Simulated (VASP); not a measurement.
Input of a VASP 6.6.1 run:

Contents of INCAR:

```
PREC = Accurate
ENCUT = 500
EDIFF = 1E-6
ISMEAR = 0
SIGMA = 0.2
LREAL = F
LASPH = T
NELM = 120
ALGO = Normal
ISIF = 2
LWAVE = F
LCHARG = F
GGA = PE
NBANDS = 30
GGA_COMPAT = F
```

The input KPOINTS:

```
regular mesh
0
Gamma
  3 3 3
```

File POSCAR:

```
ZrInTe3
1.0
    5.6855904274      0.0000000000     -0.2215578390
    0.0000000000      5.6061896078      0.0000000000
   -0.2303874762      0.0000000000      5.7122378688
Zr In Te
1 1 3
Direct
    0.5367226958      0.0000000000      0.5325156655
    0.8984697467      0.5000000000     -0.0922901212
    0.4594259333      0.5000000000      0.4701069109
    0.5764369649      0.0000000000      0.0413759811
    0.0389416292      0.0000000000      0.6082915437
```

Potentials or basis: VASP PAW PBE potentials, release 64 (Zr_sv, In_d, Te).

The run is started by

```bash
$ cat potpaw_PBE.64/Zr_sv/POTCAR potpaw_PBE.64/In_d/POTCAR potpaw_PBE.64/Te/POTCAR > POTCAR
$ mpirun -np 1 vasp_std > vasp.out
```

Problem. Predict the pressure.

Solution. 0.0 GPa.

Problem. Estimate the band gap on the k mesh.

Solution. Zero (an odd number of electrons rules out a gap without spin polarisation).

Forces in eV/Å, atoms in the order of the input:
```
Zr  -0.049  0.000 -0.008
In   0.021  0.000  0.056
Te  -0.046  0.000 -0.064
Te   0.060  0.000  0.057
Te   0.014  0.000 -0.040
```

Caveat: the k points lie up to 0.37 Å⁻¹ apart, too coarse for converged energies and pressures of a metal; spin-orbit coupling is left out, which moves the levels of the heavy elements; an odd number of electrons without spin polarisation forces a metal; a magnetic or distorted state may lie lower.

The PBE single point behind this (5 atoms in its input) took 2.2 min (wall time) on one MPI rank of Intel Xeon 8481C. The host was shared, so the time is rough.
